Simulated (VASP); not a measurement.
# Al2Ru (I4/mmm) in VASP: a series of runs, part 2 of 2

VASP 6.6.1. The steps go on from the part before.

## Step 5: Single point, LDA, collinear spin, ferromagnetic start (10.02 Å³/atom)

INCAR

```
ALGO = Normal
EDIFF = 1E-6
ENCUT = 520
GGA = CA
ISIF = 2
ISMEAR = 0
ISPIN = 2
LASPH = True
LCHARG = False
LMAXMIX = 4
LORBIT = 11
LREAL = False
LWAVE = False
MAGMOM = 0 0 0.188
NBANDS = 21
NELM = 150
NUPDOWN = 0.1875
PREC = Accurate
SIGMA = 0.15
```

KPOINTS

```
k-points
0
Gamma
  20 20 20
```

POSCAR

```
Al2Ru
1.0
   -1.4077682916      1.4077682916      3.7934989081
    1.4077682916     -1.4077682916      3.7934989081
    1.4077682916      1.4077682916     -3.7934989081
Al Ru
2 1
Direct
    0.6590860915      0.6590860915      0.0000000000
    0.3409139085      0.3409139085      0.0000000000
    0.0000000000      0.0000000000      0.0000000000
```

Potentials or basis: VASP PAW LDA potentials, release 64 (Al, Ru_pv).

Command:

```
$ cat potpaw_LDA.64/Al/POTCAR potpaw_LDA.64/Ru_pv/POTCAR > POTCAR
$ mpirun -np 1 vasp_std > vasp.out
```

OUTCAR:

```text
EDIFF = 1E-6
   ENCUT = 520
   GGA = CA
   ISIF = 2
   ISMEAR = 0
   ISPIN = 2
   LASPH = True
   LORBIT = 11
   LREAL = False
   NELM = 150
   NUPDOWN = 0.1875
   PREC = Accurate

 ion  position               nearest neighbor table
   1  0.659  0.659  0.000-   3 2.33   3 2.33   3 2.33   3 2.33   2 2.41   2 2.42   2 2.42   2 2.42
                             2 2.42   3 2.59
   2  0.341  0.341  0.000-   3 2.33   3 2.33   3 2.33   3 2.33   1 2.41   1 2.42   1 2.42   1 2.42
                             1 2.42   3 2.59
   3  0.000  0.000  0.000-   1 2.33   1 2.33   1 2.33   2 2.33   1 2.33   2 2.33   2 2.33   2 2.33
                             1 2.59   2 2.59

  LATTYP: Found a body centered tetragonal cell.
 ALAT       =     2.8155365832
 C/A-ratio  =     2.6946898369

  Lattice vectors:

 A1 = (  -1.4077682916,   1.4077682916,   3.7934989081)
 A2 = (   1.4077682916,  -1.4077682916,   3.7934989081)
 A3 = (   1.4077682916,   1.4077682916,  -3.7934989081)

Analysis of symmetry for initial positions (statically):
=====================================================================
 Subroutine PRICEL returns:
 Original cell was already a primitive cell.

 Routine SETGRP: Setting up the symmetry group for a
 body centered tetragonal supercell.

 Subroutine GETGRP returns: Found 16 space group operations
 (whereof 16 operations were pure point group operations)
 out of a pool of 16 trial point group operations.

The static configuration has the point symmetry D_4h.

Analysis of symmetry for dynamics (positions and initial velocities):
=====================================================================
 Subroutine PRICEL returns:
 Original cell was already a primitive cell.

 Routine SETGRP: Setting up the symmetry group for a
 body centered tetragonal supercell.

 Subroutine GETGRP returns: Found 16 space group operations
 (whereof 16 operations were pure point group operations)
 out of a pool of 16 trial point group operations.

The dynamic configuration has the point symmetry D_4h.

Analysis of structural, dynamic, and magnetic symmetry:
=====================================================================
 Subroutine PRICEL returns:
 Original cell was already a primitive cell.

 Routine SETGRP: Setting up the symmetry group for a
 body centered tetragonal supercell.

 Subroutine GETGRP returns: Found 16 space group operations
 (whereof 16 operations were pure point group operations)
 out of a pool of 16 trial point group operations.

The overall configuration has the point symmetry D_4h.

 Subroutine INISYM returns: Found 16 space group operations
 (whereof 16 operations are pure point group operations),
 and found     1 'primitive' translations

----------------------------------------------------------------------------------------

                                     Primitive cell

  volume of cell :      30.0720

  direct lattice vectors                    reciprocal lattice vectors
    -1.407768292  1.407768292  3.793498908     0.000000000  0.355172085  0.131804440
     1.407768292 -1.407768292  3.793498908     0.355172085  0.000000000  0.131804440
     1.407768292  1.407768292 -3.793498908     0.355172085  0.355172085  0.000000000

  length of vectors
     4.284186865  4.284186865  4.284186865     0.378839835  0.378839835  0.502289180
[... 73 lines left out ...]
 SYSTEM =  unknown system
   PREC   = accura    normal or accurate (medium, high low for compatibility)
   ISTART =      0    job   : 0-new  1-cont  2-samecut
   ICHARG =      2    charge: 1-file 2-atom 10-const
   ISPIN  =      2    spin polarized calculation?
   LNONCOLLINEAR =      F non collinear calculations
   LSORBIT =      F    spin-orbit coupling
   LASPH  =      T    aspherical Exc in radial PAW
   ENCUT  =  520.0 eV  38.22 Ry    6.18 a.u.   7.97  7.97  7.97*2*pi/ulx,y,z
   NELM   =    150;   NELMIN=  2; NELMDL= -5     # of ELM steps
   EDIFF  = 0.1E-05   stopping-criterion for ELM
   LREAL  =      F    real-space projection
   EDIFFG = 0.1E-04   stopping-criterion for IOM
   NSW    =      0    number of steps for IOM
   IBRION =     -1    ionic relax: 0-MD 1-quasi-New 2-CG
   NFREE  =      0    steps in history (QN), initial steepest desc. (CG)
   ISIF   =      2    stress and relaxation
   ISYM   =      2    0-nonsym 1-usesym 2-fastsym
   POTIM  = 0.5000    time-step for ionic-motion
   TEBEG  =    0.0;   TEEND  =   0.0 temperature during run
   PSTRESS=    0.0 pullay stress
   NELECT =      20.0000    total number of electrons
   NUPDOWN=       0.1875    fix difference up-down
   EMIN   =  10.00;   EMAX   =-10.00  energy-range for DOS
   EFERMI =   0.00;   METHOD = LEGACY
   ISMEAR =     0;   SIGMA  =   0.15  broadening in eV -4-tet -1-fermi 0-gaus
   EFERMI_NEDOS =   21; number of points for ismear=-14 and -15
   IALGO  =     38    algorithm
   IMIX   =      4    mixing-type and parameters
     AMIX     =   0.40;   BMIX     =  1.00
     AMIX_MAG =   1.60;   BMIX_MAG =  1.00
  volume/ion in A,a.u.               =      10.02        67.65
  Fermi-wavevector in a.u.,A,eV,Ry     =   1.428995  2.700409 27.783462  2.042027
  Thomas-Fermi vector in A             =   2.548997
   LORBIT       =     11    0 simple, 1 ext, 2 COOP (PROOUT), +10 PAW based schemes
   GGA     = CA    functional components
   LHFCALC =     F    Hartree Fock is set to
   AEXX    =    0.0000 exact exchange contribution
   IVDW    =     0    specifies the selected vdW correction
   LEPSILON=     F    determine dielectric tensor
   LRPA    =     F    only Hartree local field effects (RPA)
 spin polarized calculation
 Gauss-broadening in eV      SIGMA  =   0.15
  energy-cutoff  :      520.00
  volume of cell :       30.07
 maximum number of plane-waves:       858
   NGX = 15   NGY = 15   NGZ = 15

 number of electron      19.9999999 magnetization       0.1874996

 Free energy of the ion-electron system (eV)
  ---------------------------------------------------
  ext. energy  EPLUGINS =         0.00000000
  ---------------------------------------------------
  free energy    TOTEN  =       -18.51140219 eV

  energy without entropy =      -18.50452415  energy(sigma->0) =      -18.50796317

 E-fermi :  14.8931     XC(G=0): -13.6653

 val. band max:       15.7825921961   @ k =  -0.3500  -0.4500   0.1500
 cond. band min:      14.9030506576   @ k =  -0.4500   0.2500   0.1000
 fundamental gap:     -0.8795415385
 Fermi energy:        15.7840191336

 spin component 1

 k-point     1 :       0.0000    0.0000    0.0000
  band No.  band energies     occupation
      1     -27.5495      1.00000
      2     -27.4730      1.00000
      3     -27.4730      1.00000
      4       2.1264      1.00000
      5       7.8013      1.00000
      6       9.4367      1.00000
[... 565 lines left out ...]
     20      31.1970      0.00000
     21      31.8511      0.00000

 [... further k-points ...]

 spin component 2

 k-point     1 :       0.0000    0.0000    0.0000
  band No.  band energies     occupation
      1     -27.5113      1.00000
      2     -27.4176      1.00000
      3     -27.4176      1.00000
      4       2.1931      1.00000
      5       7.8539      1.00000
      6       9.5035      1.00000
[... 565 lines left out ...]
     20      31.2554      0.00000
     21      31.9133      0.00000

 [... further k-points ...]
[... 5 lines left out ...]
  --------------------------------------------------------------------------------------
  -------------------------------------------------------------------------------------
  Total       19.2579616     19.2579616     19.8693169      0.0000000     -0.0000000      0.0000000
  in kB     1026.0265193   1026.0265193   1058.5983334      0.0000000     -0.0000000      0.0000000
  external PRESSURE =    1036.8837907 kB  Pullay stress =       0.0000000 kB

 VOLUME and BASIS-vectors are now :
 -----------------------------------------------------------------------------
  energy-cutoff  :      520.00
  volume of cell :       30.07
      direct lattice vectors                 reciprocal lattice vectors
    -1.407768292  1.407768292  3.793498908     0.000000000  0.355172085  0.131804440
     1.407768292 -1.407768292  3.793498908     0.355172085  0.000000000  0.131804440
     1.407768292  1.407768292 -3.793498908     0.355172085  0.355172085  0.000000000

 POSITION                                       TOTAL-FORCE (eV/Angst)
 -----------------------------------------------------------------------------------
      0.00000      0.00000      5.00048        -0.000000     -0.000000      1.472499
      0.00000      0.00000      2.58651        -0.000000     -0.000000     -1.472499
      0.00000      0.00000      0.00000         0.000000      0.000000      0.000000
 -----------------------------------------------------------------------------------
    total drift:                                0.000000     -0.000000     -0.000000

  FREE ENERGIE OF THE ION-ELECTRON SYSTEM (eV)
  ---------------------------------------------------
  free  energy   TOTEN  =       -18.5114021923 eV

  energy  without entropy=      -18.5045241462  energy(sigma->0) =      -18.50796317

 total charge

# of ion       s       p       d       tot
------------------------------------------
    1        0.460   0.598   0.000   1.058
    2        0.460   0.598   0.000   1.058
    3        0.456   6.491   6.603  13.550
--------------------------------------------------
tot          1.376   7.687   6.603  15.666

 magnetization (x)

# of ion       s       p       d       tot
------------------------------------------
    1        0.003   0.013   0.000   0.016
    2        0.003   0.013   0.000   0.016
    3        0.001   0.015   0.062   0.078
--------------------------------------------------
tot          0.008   0.040   0.062   0.110
```

Run time: 23 min. Hardware: 1 thread of Oxide Virtual Turin-like, shared host; peak memory 0.61 GiB.

Results:

```yaml
Free_energy: -18.5114 eV
Pressure: 103.7 GPa
Largest_force: 1.472 eV/Å
Net_moment: 0.19 μB per cell
Site_moments: Al +0.02; Ru +0.08 μB
Valence_electrons_inside_the_program's_atomic_spheres: Al 1.06; Ru 13.55
```

Forces in eV/Å, atoms in the order of the input:
```
Al   0.000  0.000  1.472
Al   0.000  0.000 -1.472
Ru   0.000  0.000  0.000
```

Caveat: the cell stands under pressure; the total moment is fixed, so each spin has its own Fermi level and the state may be an excited one; forces of over 1 eV/Å act on the atoms, so gaps and moduli don't describe the material at rest.

## Step 6: The runs side by side

| fixed moment (μB) | cell | pressure (GPa) | moment (μB) | largest force (eV/Å) |
| --- | --- | --- | --- | --- |
| 1.3125 | a = 4.284 Å, angles 141.6, 141.6, 55.4°, 3 atoms | 109.8 | 1.31 | 1.43 |
| 0.375 | a = 4.715 Å, angles 141.6, 141.6, 55.4°, 3 atoms | 1.1 | 0.38 | 0.14 |
| 0.9375 | a = 4.715 Å, angles 141.6, 141.6, 55.4°, 3 atoms | 3.4 | 0.94 | 0.22 |
| 0.1875 | a = 4.284 Å, angles 141.6, 141.6, 55.4°, 3 atoms | 103.7 | 0.19 | 1.47 |

Alike in all rows: task single point; level LDA; potentials or basis VASP PAW LDA potentials, release 64 (Al, Ru_pv); spin collinear, ferromagnetic start; k mesh 20 × 20 × 20; cutoff (eV) 520; smearing gaussian 0.15 eV.

Caveats: the total moment is fixed, so each spin has its own Fermi level and the state may be an excited one; forces of over 1 eV/Å act on the atoms, so gaps and moduli don't describe the material at rest (at least some runs); the stress differs along the axes, from 106 to 112 GPa (at least some runs); the stress differs along the axes, from -0 to 5 GPa (at least some runs); the cell stands under pressure (at least some runs).

Absolute energies hang on the potentials; compare differences alone.
